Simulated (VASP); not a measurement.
# AlN (F-43m) in VASP: further runs

Aim: see how the results for AlN move with the level of theory and the settings. Levels: PBEsol, r2SCAN. Tasks: single point.

Program: VASP 6.6.1. These are calculated values, not measurements. Logs are shortened: lines on timing, memory, paths and dates and some standing lists are left out, and cuts for length are marked.

## (1) The cell of the first run

It takes space group F-43m (No. 216, cubic). The conventional cell has a = 4.378 Å, b = 4.378 Å, c = 4.378 Å, α = 90.00°, β = 90.00°, γ = 90.00°. Al (site symmetry -43m) has 4 N at 1.90 Å within 2.5 Å. N (site symmetry -43m) has 4 Al at 1.90 Å within 2.5 Å.

## (2) Single point, PBEsol

INCAR reads:

```
  PREC = Accurate
  ENCUT = 520
  EDIFF = 1E-7
  ISMEAR = -1
  SIGMA = 0.05
  LREAL = Auto
  LASPH = True
  NELM = 100
  ALGO = Normal
  ISIF = 2
  LWAVE = False
  LCHARG = False
  GGA = PS
  ISYM = 0
  NBANDS = 166
```

KPOINTS reads:

```
Automatic mesh
0
Gamma
  1 1 1
  0.25 0.25 0.25
```

POSCAR reads:

```
AlN
1.0
    8.7554440000      0.0000000000      0.0000000000
    0.0000000000      8.7554440000      0.0000000000
    0.0000000000      0.0000000000      8.7554440000
Al N
32 32
Direct
    0.0000000000      0.0000000000      0.0000000000
    0.0000000000      0.0000000000      0.5000000000
    0.0000000000      0.5000000000      0.0000000000
    0.0000000000      0.5000000000      0.5000000000
    0.5000000000      0.0000000000      0.0000000000
    0.5000000000      0.0000000000      0.5000000000
    0.5000000000      0.5000000000      0.0000000000
    0.5000000000      0.5000000000      0.5000000000
    0.2500000000      0.2500000000      0.0000000000
    0.2500000000      0.2500000000      0.5000000000
    0.2500000000      0.7500000000      0.0000000000
    0.2500000000      0.7500000000      0.5000000000
    0.7500000000      0.2500000000      0.0000000000
    0.7500000000      0.2500000000      0.5000000000
    0.7500000000      0.7500000000      0.0000000000
    0.7500000000      0.7500000000      0.5000000000
    0.2500000000      0.0000000000      0.2500000000
    0.2500000000      0.0000000000      0.7500000000
    0.2500000000      0.5000000000      0.2500000000
    0.2500000000      0.5000000000      0.7500000000
    0.7500000000      0.0000000000      0.2500000000
    0.7500000000      0.0000000000      0.7500000000
    0.7500000000      0.5000000000      0.2500000000
    0.7500000000      0.5000000000      0.7500000000
    0.0000000000      0.2500000000      0.2500000000
    0.0000000000      0.2500000000      0.7500000000
    0.0000000000      0.7500000000      0.2500000000
    0.0000000000      0.7500000000      0.7500000000
    0.5000000000      0.2500000000      0.2500000000
    0.5000000000      0.2500000000      0.7500000000
    0.5000000000      0.7500000000      0.2500000000
    0.5000000000      0.7500000000      0.7500000000
    0.1250000000      0.1250000000      0.1250000000
    0.1250000000      0.1250000000      0.6250000000
    0.1250000000      0.6250000000      0.1250000000
    0.1250000000      0.6250000000      0.6250000000
    0.6250000000      0.1250000000      0.1250000000
    0.6250000000      0.1250000000      0.6250000000
    0.6250000000      0.6250000000      0.1250000000
    0.6250000000      0.6250000000      0.6250000000
    0.3750000000      0.3750000000      0.1250000000
    0.3750000000      0.3750000000      0.6250000000
    0.3750000000      0.8750000000      0.1250000000
    0.3750000000      0.8750000000      0.6250000000
    0.8750000000      0.3750000000      0.1250000000
    0.8750000000      0.3750000000      0.6250000000
    0.8750000000      0.8750000000      0.1250000000
    0.8750000000      0.8750000000      0.6250000000
    0.3750000000      0.1250000000      0.3750000000
    0.3750000000      0.1250000000      0.8750000000
    0.3750000000      0.6250000000      0.3750000000
    0.3750000000      0.6250000000      0.8750000000
    0.8750000000      0.1250000000      0.3750000000
    0.8750000000      0.1250000000      0.8750000000
    0.8750000000      0.6250000000      0.3750000000
    0.8750000000      0.6250000000      0.8750000000
    0.1250000000      0.3750000000      0.3750000000
    0.1250000000      0.3750000000      0.8750000000
    0.1250000000      0.8750000000      0.3750000000
    0.1250000000      0.8750000000      0.8750000000
    0.6250000000      0.3750000000      0.3750000000
    0.6250000000      0.3750000000      0.8750000000
    0.6250000000      0.8750000000      0.3750000000
    0.6250000000      0.8750000000      0.8750000000
```

Potentials or basis: VASP PAW PBE potentials, release 64 (Al, N).

On the command line:

```
$ cat potpaw_PBE.64/Al/POTCAR potpaw_PBE.64/N/POTCAR > POTCAR
$ mpirun -np 1 vasp_std > vasp.out
```

OUTCAR:

```text
PREC = Accurate
   ENCUT = 520
   EDIFF = 1E-7
   ISMEAR = -1
   LREAL = Auto
   LASPH = True
   NELM = 100
   ISIF = 2
   GGA = PS
   ISYM = 0

 ion  position               nearest neighbor table
   1  0.000  0.000  0.000-  33 1.90  47 1.90  54 1.90  60 1.90  17 3.10  18 3.10  21 3.10  22 3.10
                            25 3.10  26 3.10  27 3.10  28 3.10   9 3.10  11 3.10  13 3.10  15 3.10
   2  0.000  0.000  0.500-  34 1.90  48 1.90  53 1.90  59 1.90  17 3.10  18 3.10  21 3.10  22 3.10
                            25 3.10  26 3.10  27 3.10  28 3.10  10 3.10  12 3.10  14 3.10  16 3.10
   3  0.000  0.500  0.000-  35 1.90  45 1.90  56 1.90  58 1.90  19 3.10  20 3.10  23 3.10  24 3.10
                            25 3.10  26 3.10  27 3.10  28 3.10   9 3.10  11 3.10  13 3.10  15 3.10
   4  0.000  0.500  0.500-  36 1.90  46 1.90  55 1.90  57 1.90  19 3.10  20 3.10  23 3.10  24 3.10
                            25 3.10  26 3.10  27 3.10  28 3.10  10 3.10  12 3.10  14 3.10  16 3.10
   5  0.500  0.000  0.000-  37 1.90  43 1.90  50 1.90  64 1.90  17 3.10  18 3.10  21 3.10  22 3.10
                            29 3.10  30 3.10  31 3.10  32 3.10   9 3.10  11 3.10  13 3.10  15 3.10
   6  0.500  0.000  0.500-  38 1.90  44 1.90  49 1.90  63 1.90  17 3.10  18 3.10  21 3.10  22 3.10
                            29 3.10  30 3.10  31 3.10  32 3.10  10 3.10  12 3.10  14 3.10  16 3.10
   7  0.500  0.500  0.000-  39 1.90  41 1.90  52 1.90  62 1.90  19 3.10  20 3.10  23 3.10  24 3.10
                            29 3.10  30 3.10  31 3.10  32 3.10   9 3.10  11 3.10  13 3.10  15 3.10
   8  0.500  0.500  0.500-  40 1.90  42 1.90  51 1.90  61 1.90  19 3.10  20 3.10  23 3.10  24 3.10
                            29 3.10  30 3.10  31 3.10  32 3.10  10 3.10  12 3.10  14 3.10  16 3.10
   9  0.250  0.250  0.000-  33 1.90  41 1.90  50 1.90  58 1.90  17 3.10  18 3.10  19 3.10  20 3.10
[... 77 lines left out ...]
  63  0.625  0.875  0.375-   6 1.90  16 1.90  21 1.90  31 1.90
  64  0.625  0.875  0.875-   5 1.90  15 1.90  22 1.90  32 1.90

IMPORTANT INFORMATION: All symmetrisations will be switched off!
NOSYMM: (Re-)initialisation of all symmetry stuff for point group C_1.

----------------------------------------------------------------------------------------

                                     Primitive cell

  volume of cell :     671.1731

  direct lattice vectors                    reciprocal lattice vectors
     8.755444000  0.000000000  0.000000000     0.114214653  0.000000000  0.000000000
     0.000000000  8.755444000  0.000000000     0.000000000  0.114214653  0.000000000
     0.000000000  0.000000000  8.755444000     0.000000000  0.000000000  0.114214653

  length of vectors
     8.755444000  8.755444000  8.755444000     0.114214653  0.114214653  0.114214653

  position of ions in fractional coordinates (direct lattice)
     0.000000000  0.000000000  0.000000000
     0.000000000  0.000000000  0.500000000
     0.000000000  0.500000000  0.000000000
     0.000000000  0.500000000  0.500000000
     0.500000000  0.000000000  0.000000000
[... 192 lines left out ...]
   ISMEAR =    -1;   SIGMA  =   0.05  broadening in eV -4-tet -1-fermi 0-gaus
   EFERMI_NEDOS =   21; number of points for ismear=-14 and -15
   IALGO  =     38    algorithm
   IMIX   =      4    mixing-type and parameters
     AMIX     =   0.40;   BMIX     =  1.00
     AMIX_MAG =   1.60;   BMIX_MAG =  1.00
  volume/ion in A,a.u.               =      10.49        70.77
  Fermi-wavevector in a.u.,A,eV,Ry     =   1.187253  2.243583 19.178363  1.409570
  Thomas-Fermi vector in A             =   2.323408
   LORBIT       =      0    0 simple, 1 ext, 2 COOP (PROOUT), +10 PAW based schemes
   GGA     = PS    functional components
   LHFCALC =     F    Hartree Fock is set to
   AEXX    =    0.0000 exact exchange contribution
   IVDW    =     0    specifies the selected vdW correction
   LEPSILON=     F    determine dielectric tensor
   LRPA    =     F    only Hartree local field effects (RPA)
 non-spin polarized calculation
  energy-cutoff  :      520.00
  volume of cell :      671.17
 maximum number of plane-waves:     18052
 NGX is ok and might be reduce to    70

 number of electron     255.9999923 magnetization

 Free energy of the ion-electron system (eV)
  ---------------------------------------------------
  ext. energy  EPLUGINS =         0.00000000
  ---------------------------------------------------
  free energy    TOTEN  =      -499.56916331 eV

  energy without entropy =     -499.56916331  energy(sigma->0) =     -499.56916331

 E-fermi :   7.0180     XC(G=0): -11.1000

 val. band max:        5.7362806804   @ k =   0.2500  -0.2500   0.2500
 cond. band min:       9.8463907767   @ k =  -0.2500  -0.2500   0.2500
 fundamental gap:      4.1101100963
 Fermi energy:         7.0180225628

 k-point     1 :       0.2500    0.2500    0.2500
  band No.  band energies     occupation
      1      -8.8763      2.00000
      2      -8.3070      2.00000
      3      -8.3070      2.00000
      4      -8.3070      2.00000
      5      -7.8198      2.00000
      6      -7.8198      2.00000
[... 561 lines left out ...]
    139      11.4958      0.00000
    140      11.4958      0.00000
 [bands above 140 left out]

------------------------ aborting loop because EDIFF is reached ----------------------------------------

  FORCE on cell =-STRESS in cart. coord.  units (eV):
  Direction    XX          YY          ZZ          XY          YZ          ZX
  --------------------------------------------------------------------------------------
  -------------------------------------------------------------------------------------
  Total       -0.2050464     -0.2050473     -0.2050463     -0.0000003      0.0000031      0.0000004
  in kB       -0.4894724     -0.4894746     -0.4894721     -0.0000007      0.0000075      0.0000010
  external PRESSURE =      -0.4894730 kB  Pullay stress =       0.0000000 kB

 VOLUME and BASIS-vectors are now :
 -----------------------------------------------------------------------------
  energy-cutoff  :      520.00
  volume of cell :      671.17
      direct lattice vectors                 reciprocal lattice vectors
     8.755444000  0.000000000  0.000000000     0.114214653  0.000000000  0.000000000
     0.000000000  8.755444000  0.000000000     0.000000000  0.114214653  0.000000000
     0.000000000  0.000000000  8.755444000     0.000000000  0.000000000  0.114214653

 POSITION                                       TOTAL-FORCE (eV/Angst)
 -----------------------------------------------------------------------------------
      0.00000      0.00000      0.00000         0.000004     -0.000001      0.000001
      0.00000      0.00000      4.37772         0.000001     -0.000003      0.000006
      0.00000      4.37772      0.00000         0.000003     -0.000004      0.000008
      0.00000      4.37772      4.37772         0.000005      0.000007     -0.000001
      4.37772      0.00000      0.00000        -0.000001      0.000000     -0.000011
      4.37772      0.00000      4.37772        -0.000005     -0.000024      0.000000
[... 56 lines left out ...]
      5.47215      7.66101      3.28329         0.000013     -0.000015     -0.000014
      5.47215      7.66101      7.66101         0.000016     -0.000016     -0.000016
 -----------------------------------------------------------------------------------
    total drift:                                0.000003      0.000001      0.000005

  FREE ENERGIE OF THE ION-ELECTRON SYSTEM (eV)
  ---------------------------------------------------
  free  energy   TOTEN  =      -499.5691633056 eV

  energy  without entropy=     -499.5691633056  energy(sigma->0) =     -499.56916331
```

Wall time 14 min (1 thread of Intel Xeon Platinum 8488C (Sapphire Rapids), shared host); peak memory 0.81 GiB.

What came out:

```yaml
Free_energy: -499.5692 eV
Pressure: 0.0 GPa
Band_gap_on_the_k_mesh: 4.11 eV
```

Caveat: the PAW data sets were made with another functional, which shifts forces and pressure a little; a shifted mesh leaves out Γ, where band edges can lie. A k mesh can miss the band edges.

## (3) Single point, r2SCAN

POSCAR is that of step 2.

INCAR.step1 reads:

```
SYSTEM = AlN
ALGO = Normal ; EDIFF = 1E-4
ENCUT = 520 ; GGA = PE
ISMEAR = -1 ; ISYM = 0
LASPH = .TRUE. ; LCHARG = .FALSE.
LREAL = Auto ; LWAVE = .TRUE.
NBANDS = 166 ; NELM = 100
PREC = Accurate ; SIGMA = 0.05
```

INCAR.step2 reads:

```
SYSTEM = AlN
ALGO = Normal ; EDIFF = 1E-6
ENCUT = 520 ; ISIF = 2
ISMEAR = -1 ; ISTART = 1
ISYM = 0 ; LASPH = .TRUE.
LCHARG = .TRUE. ; LELF = .TRUE.
LMIXTAU = .TRUE. ; LREAL = Auto
LVHAR = .TRUE. ; LWAVE = .FALSE.
METAGGA = R2SCAN ; NBANDS = 166
NELM = 100 ; PREC = Accurate
SIGMA = 0.05
```

KPOINTS is that of step 2.

Potentials or basis: VASP PAW PBE potentials, release 64 (Al, N).

On the command line:

```
$ cat potpaw_PBE.64/Al/POTCAR potpaw_PBE.64/N/POTCAR > POTCAR
$ cp INCAR.step1 INCAR
$ mpirun -np 1 vasp_std > vasp.out
$ cp INCAR.step2 INCAR
$ mpirun -np 1 vasp_std > vasp.out
```

OUTCAR:

```text
SYSTEM = AlN
   EDIFF = 1E-6
   ENCUT = 520
   ISIF = 2
   ISMEAR = -1
   ISTART = 1
   ISYM = 0
   LASPH = .TRUE.
   LREAL = Auto
   METAGGA = R2SCAN
   NELM = 100
   PREC = Accurate

 ion  position               nearest neighbor table
   1  0.000  0.000  0.000-  33 1.90  47 1.90  54 1.90  60 1.90  17 3.10  18 3.10  21 3.10  22 3.10
                            25 3.10  26 3.10  27 3.10  28 3.10   9 3.10  11 3.10  13 3.10  15 3.10
   2  0.000  0.000  0.500-  34 1.90  48 1.90  53 1.90  59 1.90  17 3.10  18 3.10  21 3.10  22 3.10
                            25 3.10  26 3.10  27 3.10  28 3.10  10 3.10  12 3.10  14 3.10  16 3.10
   3  0.000  0.500  0.000-  35 1.90  45 1.90  56 1.90  58 1.90  19 3.10  20 3.10  23 3.10  24 3.10
                            25 3.10  26 3.10  27 3.10  28 3.10   9 3.10  11 3.10  13 3.10  15 3.10
[... 927 lines left out ...]
  external PRESSURE =     -15.5510548 kB  Pullay stress =       0.0000000 kB

 VOLUME and BASIS-vectors are now :
 -----------------------------------------------------------------------------
  energy-cutoff  :      520.00
  volume of cell :      671.17
      direct lattice vectors                 reciprocal lattice vectors
     8.755444000  0.000000000  0.000000000     0.114214653  0.000000000  0.000000000
     0.000000000  8.755444000  0.000000000     0.000000000  0.114214653  0.000000000
     0.000000000  0.000000000  8.755444000     0.000000000  0.000000000  0.114214653

 POSITION                                       TOTAL-FORCE (eV/Angst)
 -----------------------------------------------------------------------------------
      0.00000      0.00000      0.00000        -0.000001     -0.000002      0.000000
      0.00000      0.00000      4.37772         0.000000      0.000001     -0.000002
      0.00000      4.37772      0.00000        -0.000001      0.000000     -0.000002
      0.00000      4.37772      4.37772        -0.000001     -0.000002      0.000001
      4.37772      0.00000      0.00000        -0.000000     -0.000001      0.000004
      4.37772      0.00000      4.37772         0.000002      0.000008     -0.000000
[... 56 lines left out ...]
      5.47215      7.66101      3.28329         0.000083     -0.000083     -0.000083
      5.47215      7.66101      7.66101         0.000083     -0.000084     -0.000084
 -----------------------------------------------------------------------------------
    total drift:                               -0.000000      0.000000      0.000000

  FREE ENERGIE OF THE ION-ELECTRON SYSTEM (eV)
  ---------------------------------------------------
  free  energy   TOTEN  =      -613.7483194488 eV

  energy  without entropy=     -613.7483194488  energy(sigma->0) =     -613.74831945
```

OUTCAR.step1:

```text
SYSTEM = AlN
   EDIFF = 1E-4
   ENCUT = 520
   GGA = PE
   ISMEAR = -1
   ISYM = 0
   LASPH = .TRUE.
   LREAL = Auto
[... 955 lines left out ...]
      4.37772      0.00000      4.37772         0.000029      0.000087     -0.000033
[... 56 lines left out ...]
      5.47215      7.66101      3.28329         0.000041     -0.000049     -0.000025
      5.47215      7.66101      7.66101         0.000030     -0.000021     -0.000016
 -----------------------------------------------------------------------------------
    total drift:                                0.000027     -0.000052     -0.000010

  FREE ENERGIE OF THE ION-ELECTRON SYSTEM (eV)
  ---------------------------------------------------
  free  energy   TOTEN  =      -475.0113663686 eV

  energy  without entropy=     -475.0113663686  energy(sigma->0) =     -475.01136637
```

OSZICAR.step1:

```text
N       E                     dE             d eps       ncg     rms          rms(c)
DAV:   1     0.112979491106E+04    0.11298E+04   -0.11942E+05  1328   0.139E+03
DAV:   2    -0.427847133417E+03   -0.15576E+04   -0.14881E+04  1672   0.279E+02
DAV:   3    -0.548837670548E+03   -0.12099E+03   -0.12002E+03  1560   0.826E+01
DAV:   4    -0.550742940503E+03   -0.19053E+01   -0.18990E+01  1536   0.114E+01
DAV:   5    -0.550780186835E+03   -0.37246E-01   -0.37225E-01  1560   0.154E+00    0.486E+01
DAV:   6    -0.475117901784E+03    0.75662E+02   -0.32550E+02  1504   0.365E+01    0.171E+01
DAV:   7    -0.475218028379E+03   -0.10013E+00   -0.81375E+00  1432   0.654E+00    0.115E+01
DAV:   8    -0.475023756164E+03    0.19427E+00   -0.69128E-01  1436   0.271E+00    0.131E+00
DAV:   9    -0.475004794794E+03    0.18961E-01   -0.11411E-01  1552   0.713E-01    0.826E-01
DAV:  10    -0.475012914376E+03   -0.81196E-02   -0.35565E-02  1492   0.396E-01    0.442E-01
DAV:  11    -0.475011345481E+03    0.15689E-02   -0.65189E-03  1504   0.166E-01    0.903E-02
DAV:  12    -0.475011366369E+03   -0.20888E-04   -0.15789E-04   792   0.364E-02
   1 F= -.47501137E+03 E0= -.47501137E+03  d E =-.467169E-10
```

Wall time 33 min (1 thread of Intel Xeon Platinum 8488C (Sapphire Rapids), shared host); peak memory 0.93 GiB.

What came out:

| Quantity | Value |
| --- | --- |
| Free energy | -613.7483 eV |
| Pressure | -1.6 GPa |
| Band gap on the k mesh | 4.86 eV |

Caveat: the PAW data sets were made with another functional, which shifts forces and pressure a little; a shifted mesh leaves out Γ, where band edges can lie. A k mesh can miss the band edges.
